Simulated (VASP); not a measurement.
# Si2Mo in VASP: single point with PBE+D3(BJ)

Aim: the single point of Si2Mo with PBE+D3(BJ).

Everything below comes from runs of VASP 6.6.1. Logs are shortened: lines on timing, memory, paths and dates and some standing lists are left out, and cuts for length are marked.

### 1 The cell of the first run

The cell holds a slab with vacuum, 6 atoms: a = 3.180 Å, b = 3.180 Å, c = 25.652 Å, α = 90.00°, β = 90.00°, γ = 90.00°.

### 2 Single point, PBE+D3(BJ)

Contents of INCAR:

```
PREC = Accurate
ENCUT = 400
EDIFF = 1E-6
ISMEAR = 1
SIGMA = 0.1
LREAL = F
LASPH = T
NELM = 120
ALGO = Normal
ISIF = 2
LWAVE = F
LCHARG = F
LDIPOL = T
IDIPOL = 3
DIPOL = 0.5 0.5 0.357
GGA = PE
IVDW = 12
NBANDS = 31
GGA_COMPAT = F
NELMDL = -8
```

Contents of KPOINTS:

```
Automatic mesh
0
Gamma
  10 10 1
```

Contents of POSCAR:

```
Si2Mo
1.0
    3.1804482852      0.0000000000      0.0000000000
    0.0000000000      3.1804482852      0.0000000000
    0.0000000000      0.0000000000     25.6524304395
Si Mo
4 2
Direct
    0.0000000000      0.0000000000      0.2338959661
    0.0000000000      1.0000000000      0.3321319687
    0.5000000000      0.5000000000      0.3811206832
    0.5000000000      0.5000000000      0.4796224779
    0.5000000000      0.5000000000      0.2818806131
    0.0000000000      0.0000000000      0.4317966117
```

Potentials or basis: VASP PAW PBE potentials, release 64 (Si, Mo_sv).

The run is started by

```sh
cat potpaw_PBE.64/Si/POTCAR potpaw_PBE.64/Mo_sv/POTCAR > POTCAR
mpirun -np 1 vasp_std > vasp.out
```

OUTCAR:

```text
PREC = Accurate
   ENCUT = 400
   EDIFF = 1E-6
   ISMEAR = 1
   LREAL = F
   LASPH = T
   NELM = 120
   ISIF = 2
   GGA = PE
   IVDW = 12
   NELMDL = -8
 IVDW          = 12

 ion  position               nearest neighbor table
   1  0.000  0.000  0.234-   2 2.52   5 2.56   5 2.56   5 2.56   5 2.56
   2  0.000  0.000  0.332-   1 2.52   6 2.56   3 2.58   3 2.58   3 2.58   3 2.58   5 2.59   5 2.59
                             5 2.59   5 2.59
   3  0.500  0.500  0.381-   4 2.53   5 2.55   2 2.58   2 2.58   2 2.58   2 2.58   6 2.60   6 2.60
                             6 2.60   6 2.60
   4  0.500  0.500  0.480-   3 2.53   6 2.56   6 2.56   6 2.56   6 2.56
   5  0.500  0.500  0.282-   3 2.55   1 2.56   1 2.56   1 2.56   1 2.56   2 2.59   2 2.59   2 2.59
                             2 2.59
   6  0.000  0.000  0.432-   2 2.56   4 2.56   4 2.56   4 2.56   4 2.56   3 2.60   3 2.60   3 2.60
                             3 2.60

  LATTYP: Found a simple tetragonal cell.
 ALAT       =     3.1804482852
 C/A-ratio  =     8.0656650067

  Lattice vectors:

 A1 = (   3.1804482852,   0.0000000000,   0.0000000000)
 A2 = (   0.0000000000,   3.1804482852,   0.0000000000)
 A3 = (   0.0000000000,   0.0000000000,  25.6524304395)

Analysis of symmetry for initial positions (statically):
=====================================================================
 Subroutine PRICEL returns:
 Original cell was already a primitive cell.

 Routine SETGRP: Setting up the symmetry group for a
 simple tetragonal supercell.

 Subroutine GETGRP returns: Found  8 space group operations
 (whereof  8 operations were pure point group operations)
 out of a pool of 16 trial point group operations.

The static configuration has the point symmetry C_4v.

Analysis of symmetry for dynamics (positions and initial velocities):
=====================================================================
 Subroutine PRICEL returns:
 Original cell was already a primitive cell.

 Routine SETGRP: Setting up the symmetry group for a
 simple tetragonal supercell.

 Subroutine GETGRP returns: Found  8 space group operations
 (whereof  8 operations were pure point group operations)
 out of a pool of 16 trial point group operations.

The dynamic configuration has the point symmetry C_4v.

 Subroutine INISYM returns: Found  8 space group operations
 (whereof  8 operations are pure point group operations),
 and found     1 'primitive' translations

----------------------------------------------------------------------------------------

                                     Primitive cell

[... 107 lines left out ...]
   EMIN   =  10.00;   EMAX   =-10.00  energy-range for DOS
   EFERMI =   0.00;   METHOD = LEGACY
   ISMEAR =     1;   SIGMA  =   0.10  broadening in eV -4-tet -1-fermi 0-gaus
   EFERMI_NEDOS =   21; number of points for ismear=-14 and -15
   IALGO  =     38    algorithm
   IMIX   =      4    mixing-type and parameters
     AMIX     =   0.40;   BMIX     =  1.00
     AMIX_MAG =   1.60;   BMIX_MAG =  1.00
  volume/ion in A,a.u.               =      43.25       291.84
  Fermi-wavevector in a.u.,A,eV,Ry     =   0.906130  1.712338 11.171365  0.821072
  Thomas-Fermi vector in A             =   2.029781
   LORBIT       =      0    0 simple, 1 ext, 2 COOP (PROOUT), +10 PAW based schemes
   GGA     = PE    functional components
   LHFCALC =     F    Hartree Fock is set to
   AEXX    =    0.0000 exact exchange contribution
   IVDW    =    12    specifies the selected vdW correction
   LEPSILON=     F    determine dielectric tensor
   LRPA    =     F    only Hartree local field effects (RPA)
 non-spin polarized calculation
 Methfessel and Paxton  Order N= 1 SIGMA  =   0.10
  energy-cutoff  :      400.00
  volume of cell :      259.48
 maximum number of plane-waves:      4787
 NGX is ok and might be reduce to    24
   NGX = 11   NGY = 11   NGZ = 83

 dipolmoment           0.000000      0.000000      0.000091 electrons x Angstroem

 number of electron      44.0000006 magnetization

 dipolmoment           0.000000      0.000000     -0.000450 electrons x Angstroem

 Free energy of the ion-electron system (eV)
  ---------------------------------------------------
  ext. energy  EPLUGINS =         0.00000000
  ---------------------------------------------------
  free energy    TOTEN  =       -43.54379555 eV

  energy without entropy =      -43.54580111  energy(sigma->0) =      -43.54446407

 E-fermi :   0.6769     XC(G=0):  -4.6198

 val. band max:        0.6217607869   @ k =   0.4000   0.1000   0.0000
 cond. band min:       0.7084432773   @ k =   0.5000   0.1000   0.0000
 fundamental gap:      0.0866824904
 Fermi energy:         0.6768831739

 k-point     1 :       0.0000    0.0000    0.0000
  band No.  band energies     occupation
      1     -59.7831      2.00000
      2     -59.7791      2.00000
      3     -33.9441      2.00000
      4     -33.9284      2.00000
      5     -33.8779      2.00000
      6     -33.8779      2.00000
[... 703 lines left out ...]
     30       5.0694      0.00000
     31       5.3908      0.00000

------------------------ aborting loop because EDIFF is reached ----------------------------------------

 vacuum level on the upper side and lower side of the slab       (xc-potential included)        -0.207        -0.202

 Edisp (eV)   -2.53518

 E8    (eV) :    -1.1489

  FORCE on cell =-STRESS in cart. coord.  units (eV):
  Direction    XX          YY          ZZ          XY          YZ          ZX
  --------------------------------------------------------------------------------------
  -------------------------------------------------------------------------------------
  Total       0.45001     0.45001    -0.03586     0.00000     0.00000     0.00000
  in kB       2.77860     2.77860    -0.22141     0.00000     0.00000     0.00000
  external pressure =        1.78 kB  Pullay stress =        0.00 kB

 VOLUME and BASIS-vectors are now :
 -----------------------------------------------------------------------------
  energy-cutoff  :      400.00
  volume of cell :      259.48
      direct lattice vectors                 reciprocal lattice vectors
     3.180448285  0.000000000  0.000000000     0.314421085  0.000000000  0.000000000
     0.000000000  3.180448285  0.000000000     0.000000000  0.314421085  0.000000000
     0.000000000  0.000000000 25.652430440     0.000000000  0.000000000  0.038982661

 POSITION                                       TOTAL-FORCE (eV/Angst)
 -----------------------------------------------------------------------------------
      0.00000      0.00000      6.00000        -0.000000      0.000000      0.002654
      0.00000      0.00000      8.51999        -0.000000      0.000000      0.054470
      1.59022      1.59022      9.77667        -0.000000      0.000000      0.059459
      1.59022      1.59022     12.30348        -0.000000      0.000000     -0.022647
      1.59022      1.59022      7.23092        -0.000000     -0.000000     -0.115909
      0.00000      0.00000     11.07663         0.000000      0.000000      0.021972
 -----------------------------------------------------------------------------------
    total drift:                                0.000000     -0.000000      0.000126

  FREE ENERGIE OF THE ION-ELECTRON SYSTEM (eV)
  ---------------------------------------------------
  free  energy   TOTEN  =       -46.0789784898 eV

  energy  without entropy=      -46.0809840540  energy(sigma->0) =      -46.07964701

 vacuum level on the upper side and lower side of the slab         5.015         5.020
```

OSZICAR:

```text
N       E                     dE             d eps       ncg     rms          rms(c)
DAV:   1     0.255677135325E+03    0.25568E+03   -0.21118E+04  1678   0.947E+02
DAV:   2    -0.339825545972E+02   -0.28966E+03   -0.28268E+03  1679   0.264E+02
DAV:   3    -0.457724673553E+02   -0.11790E+02   -0.11357E+02  1607   0.477E+01
[... 21 lines left out ...]
DAV:  25    -0.435437874399E+02   -0.22334E-04   -0.90580E-07  1102   0.222E-03    0.698E-04
DAV:  26    -0.435437899146E+02   -0.24747E-05   -0.14102E-07  1163   0.102E-03    0.522E-04
DAV:  27    -0.435437936653E+02   -0.37506E-05   -0.24936E-07  1111   0.973E-04    0.256E-04
DAV:  28    -0.435437946963E+02   -0.10311E-05   -0.40884E-08  1151   0.472E-04    0.236E-04
DAV:  29    -0.435437955484E+02   -0.85206E-06   -0.14188E-08  1077   0.313E-04
   1 F= -.46078978E+02 E0= -.46079647E+02  d E =0.200556E-02
```

It took 4 min on 1 thread of Intel Xeon (Emerald Rapids), shared host; peak memory 0.35 GiB.

Results:

| Quantity | Value |
| --- | --- |
| Free energy | -46.0790 eV |
| Largest force | 0.116 eV/Å |
| Band gap on the k mesh | zero (bands 22 and 23 overlap by 0.75 eV) |
| Dispersion energy per atom | -0.423 eV |

Forces in eV/Å, atoms in the order of the input:
```
Si   0.000  0.000  0.003
Si   0.000  0.000  0.054
Si   0.000  0.000  0.059
Si   0.000  0.000 -0.023
Mo   0.000  0.000 -0.116
Mo   0.000  0.000  0.022
```

Levels at points of the mesh, in eV from the Fermi level:
| k point | band 19 | band 20 | band 21 | band 22 | band 23 | band 24 | band 25 | band 26 |
| --- | --- | --- | --- | --- | --- | --- | --- | --- |
| (0.00, 0.00, 0.00) | -0.62 | -0.62 | 0.58 | 0.66 | 0.93 | 1.23 | 1.23 | 1.60 |
| (0.50, 0.00, 0.00) | -1.78 | -1.76 | -0.22 | -0.20 | -0.09 | -0.07 | 2.51 | 2.52 |
| (0.50, 0.50, 0.00) | -1.69 | -1.69 | -1.54 | -1.54 | 1.23 | 1.24 | 2.60 | 2.60 |

The gap in the log of VASP goes by the Fermi energy; the results here count the filled bands.